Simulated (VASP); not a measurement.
# LiNbO3: relaxation of shape and atoms at fixed volume with LDA

The system is LiNbO3.

```
Li Nb O
1.0
     2.51012    1.44922    4.41673
    -2.51012    1.44922    4.41673
     0.00000   -2.89844    4.41673
Li Nb O
2 2 6
Direct
  0.35709 0.35709 0.35709
  0.64291 0.64291 0.64291
  0.14260 0.14260 0.14260
  0.85740 0.85740 0.85740
  0.55913 0.95398 0.22927
  0.22927 0.55913 0.95398
  0.95398 0.22927 0.55913
  0.44087 0.04602 0.77073
  0.77073 0.44087 0.04602
  0.04602 0.77073 0.44087
```

```yaml
Program: VASP 6.6.1
Task: relaxation of shape and atoms at fixed volume
Functional: LDA
Potentials_or_basis: VASP PAW LDA potentials, release 64 (Li_sv, Nb_sv, O)
Cutoff: 600 eV
k_mesh: 6 × 6 × 6
Occupations: gaussian, width 0.02 eV
Spin: no spin polarisation
Dipole_correction: no
Further_INCAR_settings: ALGO = Normal; EDIFF = 1e-06; IBRION = 2; EDIFFG = -0.01; NSW = 50; ISIF = 4
```

The energy gained by relaxing is 4.9 meV/atom and the ionic steps are 11. The pressure after relaxing is 10.6 GPa, the largest force after relaxing is 0.005 eV/Å and the band gap on the k mesh is 3.84 eV (least direct gap 3.89 eV).

Forces on the atoms (eV/Å):
```
Li   0.000  0.000  0.003
Li   0.000  0.000 -0.003
Nb   0.000  0.000  0.005
Nb   0.000  0.000 -0.005
O    0.002  0.000  0.000
O   -0.001  0.001  0.000
O   -0.001 -0.002  0.000
O   -0.002  0.000  0.000
O    0.001 -0.001  0.000
O    0.001  0.002  0.000
```

Step by step:
```tsv
step	energy change (eV)	largest force (eV/Å)	pressure (GPa)	volume (Å³)
1	0.0000	0.6779	15.27	96.40
2	-0.0265	0.4483	8.70	96.40
3	-0.0433	0.2049	11.16	96.40
4	-0.0484	0.0535	10.74	96.40
5	-0.0487	0.0356	10.60	96.40
6	-0.0490	0.0165	10.62	96.40
7	-0.0491	0.0166	10.63	96.40
8	-0.0491	0.0109	10.58	96.40
9	-0.0492	0.0107	10.54	96.40
10	-0.0492	0.0121	10.61	96.40
11	-0.0492	0.0045	10.58	96.40
```

Final structure:
```yaml
crystal:
  lattice:
    - [2.51982, 1.45482, 4.38280]
    - [-2.51982, 1.45482, 4.38280]
    - [0.00000, -2.90963, 4.38280]
  atoms:
    - { symbol: Li, position: [0.35742, 0.35742, 0.35742] }
    - { symbol: Li, position: [0.64258, 0.64258, 0.64258] }
    - { symbol: Nb, position: [0.14176, 0.14176, 0.14176] }
    - { symbol: Nb, position: [0.85824, 0.85824, 0.85824] }
    - { symbol: O, position: [0.55813, 0.95256, 0.23446] }
    - { symbol: O, position: [0.23446, 0.55813, 0.95256] }
    - { symbol: O, position: [0.95256, 0.23446, 0.55813] }
    - { symbol: O, position: [0.44187, 0.04744, 0.76554] }
    - { symbol: O, position: [0.76554, 0.44187, 0.04744] }
    - { symbol: O, position: [0.04744, 0.76554, 0.44187] }
```

Levels at points of the mesh, in eV from the valence-band top:
| k point | band 32 | band 33 | band 34 | band 35 | band 36 | band 37 |
| --- | --- | --- | --- | --- | --- | --- |
| (0.00, 0.00, 0.00) | -0.24 | -0.24 | -0.17 | 4.20 | 4.82 | 4.82 |
| (0.50, 0.00, 0.00) | -0.29 | -0.18 | -0.14 | 3.90 | 3.95 | 4.91 |
| (0.50, 0.50, 0.00) | -0.34 | -0.30 | -0.14 | 3.89 | 4.57 | 4.86 |
| (0.50, 0.50, 0.50) | -0.48 | -0.30 | -0.30 | 4.29 | 4.87 | 4.87 |

Wall time 8.5 min on 1 thread of Intel(R) Xeon(R) 6975P-C (Granite Rapids), on a shared host, peak memory 0.32 GiB.

Caveat: the cutoff is under 1.25 times the usual one of these potentials, so pressure, stress and relaxed cells hold a basis-set (Pulay) error. A k mesh can miss the band edges.
